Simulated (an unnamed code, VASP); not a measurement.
Two plane-wave programs on CrO2

The input INCAR:

```
SYSTEM = CrO2
PREC     = Accurate       ! precision mode
ENCUT    = 600            ! plane-wave cutoff, eV
EDIFF    = 1E-6           ! SCF threshold, eV
ISMEAR   = 0              ! smearing method
SIGMA    = 0.05           ! smearing width, eV
LREAL    = .False.        ! projectors in reciprocal space
LASPH    = .True.         ! aspherical terms in the spheres
NELM     = 200            ! most SCF steps
ALGO     = Normal         ! electronic algorithm
ISIF     = 2              ! what is computed and relaxed
LWAVE    = .False.        ! write WAVECAR
LCHARG   = .True.         ! write CHGCAR
ISPIN    = 2              ! spin polarisation
MAGMOM   = 3 3 0 0 0 0    ! initial moments
LORBIT   = 11             ! projections on sites
LMAXMIX  = 4              ! l up to which the mixer works
GGA      = PE             ! functional
LELF     = .True.         ! ELF
LVHAR    = .True.       
NBANDS   = 37             ! bands
GGA_COMPAT= .False.
```

File KPOINTS:

```
regular mesh
0
Gamma
  6 6 8
  0 0 0
```

File POSCAR:

```
CrO2
1.0
    4.4210000000      0.0000000000      0.0000000000
    0.0000000000      4.4210000000      0.0000000000
    0.0000000000      0.0000000000      2.9170000000
Cr O
2 4
Direct
    0.0000000000      0.0000000000      0.0000000000
    0.5000000000      0.5000000000      0.5000000000
    0.3010000000      0.3010000000      0.0000000000
    0.1990000000      0.8010000000      0.5000000000
    0.6990000000      0.6990000000      0.0000000000
    0.8010000000      0.1990000000      0.5000000000
```

Input for the unnamed code:

```yaml
crystal:
  lattice:
    - [4.421, 0.0, 0.0]
    - [0.0, 4.421, 0.0]
    - [0.0, 0.0, 2.917]
  atoms:
    - { symbol: Cr, position: [0.0, 0.0, 0.0], spin: 3.0 }
    - { symbol: Cr, position: [0.5, 0.5, 0.5], spin: 3.0 }
    - { symbol: O, position: [0.301, 0.301, 0.0] }
    - { symbol: O, position: [0.199, 0.801, 0.5] }
    - { symbol: O, position: [0.699, 0.699, 0.0] }
    - { symbol: O, position: [0.801, 0.199, 0.5] }
magnetization:
  spin_polarized: true
basis:
  ecutwfc: 420
  fft_grid_basis: typed
kpoints:
  mp_grid: { grid: [6, 6, 8] }
hamiltonian:
  xc: pbe
  pseudopotentials: { kind: paw }
scf:
  occupations: { method: gaussian, width: 0.05 }
output:
  forces: true
  stress: true
  eigenvalues: true
  bader: true
  write_density: true
  volumetric_format: npy
  populations: true
  elf: true
```

Alike in both runs: task single point; functional PBE; k mesh 6 × 6 × 8; occupations gaussian, width 0.05 eV; collinear spin.

```csv
,VASP,unnamed code
version,VASP 6.6.1,unnamed code
potentials or method,"VASP PAW PBE potentials, release 64 (Cr_pv, O)","scalar-relativistic, plane waves, PAW"
plane-wave cutoff (eV),600,420
valence electrons in the cell,48,52
```

|  | VASP | unnamed code | unnamed code less VASP |
| --- | --- | --- | --- |
| gap on the k mesh at the Fermi level (eV) | none | none | - |
| pressure (GPa) | 2.7 | 2.4 | -0.32 |
| traceless stress, the component that is largest in VASP (GPa) | -0.49 | -0.61 | -0.119 |
| rms of the force components (eV/Å) | 0.124 | 0.131 | +0.0067 |
| net moment per atom (μB) | 0.67 | 0.67 | 0.000 |
| size of the moment on the site where the two differ most (μB) | 2.10 | 1.73 | -0.373 |

Site moments also hang on the region over which each program counts them. Atom by atom the forces differ by 0.007 eV/Å (rms over components). A gap of «none» marks a metal or a gap that the smearing closes. With one functional, cell and mesh, what is left measures potentials, basis and numerics. VASP's potentials hold 48 valence electrons a cell and the unnamed code's 52, so a difference there can come from the potentials and not from the codes.

Run times:

- unnamed code: 95 s of wall time on 2 threads of an Intel Xeon at 2.5 GHz (Skylake/Cascade Lake), started by `dft run input.yaml --threads 2 --pin off --max-ram 4096MiB --backend cpu --events-out ev --progress --plain --runs-dir out`.

Each time is that of a single run on a host shared with other jobs, which can slow it. A time includes anything else that the run computed. The unnamed code was a development build.
